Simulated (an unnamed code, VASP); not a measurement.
SiO2 in VASP and in the unnamed code

File INCAR:

```
SYSTEM = SiO2
PREC     = Accurate       ! precision mode
ENCUT    = 600            ! plane-wave cutoff, eV
EDIFF    = 1E-6           ! SCF threshold, eV
ISMEAR   = 0              ! smearing method
SIGMA    = 0.05           ! smearing width, eV
LREAL    = .False.        ! projectors in reciprocal space
LASPH    = .True.         ! aspherical terms in the spheres
NELM     = 120            ! most SCF steps
ALGO     = Normal         ! electronic algorithm
ISIF     = 2              ! what is computed and relaxed
LWAVE    = .False.        ! write WAVECAR
LCHARG   = .False.        ! write CHGCAR
GGA      = PS             ! functional
NBANDS   = 44             ! bands
GGA_COMPAT= .False.
```

File KPOINTS:

```
regular mesh
0
Gamma
  6 6 6
  0 0 0
```

The input POSCAR:

```
SiO2
1.0
    0.0000000000      4.7857547850      7.4194169752
    2.3655476716      0.0461862167      7.3897946716
    2.3655476716      4.7395685683      0.0296223036
Si O
4 8
Direct
    0.5631038484      0.5631038484      0.9368961516
    0.3131038484      0.3131038484      0.6868961516
    0.6868961516      0.6868961516      0.3131038484
    0.9368961516      0.9368961516      0.5631038484
    0.6250000000      0.1250000000      0.6250000000
    0.6250000000      0.6250000000      0.1250000000
    0.6250000000      0.6250000000      0.6250000000
    0.1250000000      0.6250000000      0.6250000000
    0.1856870601      0.8143129399      0.1856870601
    0.8143129399      0.1856870601      0.8143129399
    0.4356870601      0.0643129399      0.4356870601
    0.0643129399      0.4356870601      0.0643129399
```

Input for the unnamed code:

```yaml
crystal:
  lattice:
    - [0.0, 4.785754785, 7.4194169752]
    - [2.3655476716, 0.0461862167, 7.3897946716]
    - [2.3655476716, 4.7395685683, 0.0296223036]
  atoms:
    - { symbol: Si, position: [0.5631038484, 0.5631038484, 0.9368961516] }
    - { symbol: Si, position: [0.3131038484, 0.3131038484, 0.6868961516] }
    - { symbol: Si, position: [0.6868961516, 0.6868961516, 0.3131038484] }
    - { symbol: Si, position: [0.9368961516, 0.9368961516, 0.5631038484] }
    - { symbol: O, position: [0.625, 0.125, 0.625] }
    - { symbol: O, position: [0.625, 0.625, 0.125] }
    - { symbol: O, position: [0.625, 0.625, 0.625] }
    - { symbol: O, position: [0.125, 0.625, 0.625] }
    - { symbol: O, position: [0.1856870601, 0.8143129399, 0.1856870601] }
    - { symbol: O, position: [0.8143129399, 0.1856870601, 0.8143129399] }
    - { symbol: O, position: [0.4356870601, 0.0643129399, 0.4356870601] }
    - { symbol: O, position: [0.0643129399, 0.4356870601, 0.0643129399] }
basis:
  ecutwfc: 420
kpoints:
  mp_grid: { grid: [6, 6, 6] }
hamiltonian:
  xc: pbesol
scf:
  occupations: { method: gaussian, width: 0.05 }
output:
  forces: true
  stress: true
  eigenvalues: true
```

Change from the starting cell: strain +0.0125 x Voigt [0, 0, 0, 1, 0, 0], atoms carried along.

Alike in both runs: task single point; functional PBEsol; k mesh 6 × 6 × 6; occupations gaussian, width 0.05 eV; no spin polarisation.

|  | VASP | unnamed code |
| --- | --- | --- |
| version | VASP 6.6.1 | unnamed code |
| potentials or method | VASP PAW PBE potentials, release 64 (Si, O) | scalar-relativistic, plane waves, PAW |
| plane-wave cutoff (eV) | 600 | 420 |
| valence electrons in the cell | 64 | 64 |

VASP gave:

| Property | Result |
| --- | --- |
| gap on the k mesh at the Fermi level (eV) | 5.62 |
| least direct gap on the mesh (eV) | 5.62 |
| pressure (GPa) | 0.3 |
| traceless stress, the component that is largest in VASP (GPa) | -2.30 |
| rms of the force components (eV/Å) | 0.167 |

Problem. Estimate the unnamed code's values.

Solution. gap on the k mesh at the Fermi level (eV): 5.62; least direct gap on the mesh (eV): 5.62; pressure (GPa): 0.0; traceless stress, the component that is largest in VASP (GPa): -2.27; rms of the force components (eV/Å): 0.163.

VASP's potentials were made for PBE, not for PBEsol. Atom by atom the forces differ by 0.015 eV/Å (rms over components).

Cost of the runs:

|  | VASP | unnamed code |
| --- | --- | --- |
| wall time | not given | 9.2 s |
| run on | 1 core | 4 threads |
| processor | Intel Xeon 8259CL | Arm Neoverse V1 |
| launch command | `mpirun -np 1 vasp_std > vasp.out` | `dft run input.yaml --threads 4 --pin off --max-ram 9216MiB --backend cpu --events-out ev --progress --plain --runs-dir out` |

Each time is that of a single run on a shared host, so it is rough. A run may also have computed things that aren't shown. The unnamed code was a development build.
